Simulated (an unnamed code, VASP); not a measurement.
## Two plane-wave programs on ZnO

```
Zn O
1.0
     3.27910    0.00000    0.00000
     0.00000    5.29399    0.00000
     0.00000    0.00000   16.94660
Zn O
2 2
Direct
  0.75000 0.08139 0.50959
  0.25000 0.58139 0.49041
  0.75000 0.41861 0.47428
  0.25000 0.91861 0.52572
```

Alike in both runs: functional PBE; k mesh 9 × 6 × 1; occupations fermi-dirac, width 0.02 eV; no spin polarisation.

The unnamed code relaxed the structure, and its values are those at the end. VASP's run is a single point on that final structure, the one shown.

|  | VASP | unnamed code |
| --- | --- | --- |
| version | VASP 6.6.1 | unnamed code |
| potentials or method | VASP PAW PBE potentials, release 64 (Zn, O) | PAW with the unnamed code's default frozen-core files, scalar-relativistic |
| plane-wave cutoff (eV) | 520 | 420 |
| valence electrons in the cell | 36 | 36 |

```csv
,VASP,unnamed code,unnamed code less VASP
gap on the k mesh at the Fermi level (eV),1.78,1.78,-0.003
rms of the force components (eV/Å),0.023,0.001,-0.0219
```

The functional is the same, so the differences come from potentials, cutoffs and numerics. The unnamed code's warnings: stress scf threshold loose.

Time and hardware:

|  | unnamed code | VASP |
| --- | --- | --- |
| wall time | 66 s | not given |
| run on | 1 thread | 1 core |
| processor | Intel Xeon Platinum 8488C (Sapphire Rapids) | Intel Xeon 6975P-C (Granite Rapids) |
| launch command | `dft run input.yaml --threads 1 --pin off --max-ram 3584MiB --backend cpu --events-out ev --progress --plain --runs-dir out` | `mpirun -np 1 vasp_std > vasp.out` |

Each time is that of a single run on a shared host, so it is rough. The unnamed code's time covers its whole relaxation, of 7 steps. The unnamed code was a development build.
